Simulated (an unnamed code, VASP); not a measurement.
**In3P in VASP and in the unnamed code**

```xyz
4
Lattice="6.3484 0.0000 0.0000 -3.1742 5.4979 0.0000 0.0000 0.0000 2.8712" Properties=species:S:1:pos:R:3 pbc="T T T"
In    3.1742    0.0000    0.0000
In   -1.5871    2.7489    0.0000
In    1.5871    2.7489    0.0000
P     0.0000    0.0000    1.4356
```

Alike in both runs: functional PBE; k mesh 3 × 3 × 6; occupations gaussian, width 0.1 eV; no spin polarisation.

The unnamed code relaxed the structure, and its values are those at the end. VASP's run is a single point on that final structure, the one shown.

```csv
,VASP,unnamed code
version,VASP 6.6.1,unnamed code
potentials or method,"VASP PAW PBE potentials, release 64 (In_d, P)","scalar-relativistic, plane waves, PAW"
plane-wave cutoff (eV),520,420
valence electrons in the cell,44,44
```

|  | VASP | unnamed code | unnamed code less VASP |
| --- | --- | --- | --- |
| gap on the k mesh at the Fermi level (eV) | none | none | - |
| pressure (GPa) | -0.2 | -0.2 | +0.03 |

A gap of «none» marks a metal or a gap that the smearing closes.

The k mesh is coarse, so the values compare programs but aren't converged.

How long it took:

- unnamed code: 12 s of wall time on 1 thread of an Intel Xeon Platinum 8488C (Sapphire Rapids), started by `dft run input.yaml --threads 1 --pin off --max-ram 2560MiB --backend cpu --events-out ev --progress --plain --runs-dir out`.

Each time is that of a single run on a host shared with other jobs, which can slow it. The unnamed code's time covers its whole relaxation, of 7 steps. The unnamed code was a development build.
